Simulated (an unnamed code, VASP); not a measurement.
Two plane-wave programs on CdS

INCAR

```
PREC     = Accurate       # precision mode
ENCUT    = 520            # plane-wave cutoff, eV
EDIFF    = 1E-7           # SCF threshold, eV
ISMEAR   = -1             # smearing method
SIGMA    = 0.05           # smearing width, eV
LREAL    = False          # projectors in reciprocal space
LASPH    = True           # aspherical terms in the spheres
NELM     = 150            # most SCF steps
ALGO     = Normal         # electronic algorithm
ISIF     = 2              # what is computed and relaxed
LWAVE    = False          # write WAVECAR
LCHARG   = False          # write CHGCAR
MAGMOM   = 0 0 0.5 0 0 0  # initial moments
LORBIT   = 11             # projections on sites
LSORBIT  = True           # spin-orbit coupling
GGA_COMPAT= False        
LORBMOM  = True         
IBRION   = 2              # ionic algorithm
NSW      = 60             # ionic steps
EDIFFG   = -0.01          # ionic threshold
KPAR     = 8
```

Contents of KPOINTS:

```
Automatic mesh
0
Gamma
  6 6 6
```

The input POSCAR:

```
CdS
1.0
    0.0000000000      2.9165000000      2.9165000000
    2.9165000000      0.0000000000      2.9165000000
    2.9165000000      2.9165000000      0.0000000000
Cd S
1 1
Direct
    0.0375230000     -0.0373660000      0.0051000000
    0.7349780000      0.7643010000      0.7452840000
```

input.yaml

```yaml
crystal:
  lattice:
    - [0.0, 2.9165, 2.9165]
    - [2.9165, 0.0, 2.9165]
    - [2.9165, 2.9165, 0.0]
  atoms:
    - { symbol: Cd, position: [0.037523, -0.037366, 0.0051], spin: 0.5, spin_axis: [0.0, 0.0, 0.5] }
    - { symbol: S, position: [0.734978, 0.764301, 0.745284] }
hamiltonian:
  xc: lda
  pseudopotentials: { kind: paw_fr }
magnetization:
  noncollinear: true
  spin_orbit: true
kpoints:
  mp_grid: { grid: [6, 6, 6] }
scf:
  occupations: { method: fermi_dirac, width: 0.05 }
output:
  forces: true
  stress: true
relax:
  f_tol: 0.01
  max_steps: 40
```

Change from the starting cell: atoms moved at random, drawn with an rms of 0.15 Å.

Alike in both runs: task relaxation of the atoms; functional LDA; k mesh 6 × 6 × 6; occupations fermi-dirac, width 0.05 eV; non-collinear spin, spin-orbit coupling.

|  | VASP | unnamed code |
| --- | --- | --- |
| version | VASP 6.6.1 | unnamed code |
| potentials or method | VASP PAW LDA potentials, release 64 (Cd, S) | unnamed-code PAW |
| plane-wave cutoff (eV) | 520 | 420 |
| valence electrons in the cell | 18 | 26 |

|  | VASP | unnamed code | unnamed code less VASP |
| --- | --- | --- | --- |
| net moment per atom (μB) | 0.00 | 0.00 | 0.000 |

LDA's correlation is that of Perdew and Zunger in VASP and of Perdew and Wang (1992) in the unnamed code. VASP's potentials hold 18 valence electrons a cell and the unnamed code's 26, so a difference there can come from the potentials and not from the codes.

Cost of the runs:

- unnamed code: 273 s of wall time on 1 thread of an Arm Neoverse V1, started by `dft run input.yaml --threads 1 --pin off --max-ram 2560MiB --backend cpu --events-out ev --progress --plain --runs-dir out`.

Each run was timed once on a host shared with other jobs, which can slow it. The unnamed code's time covers its whole relaxation, of 4 steps. The unnamed code was a development build.
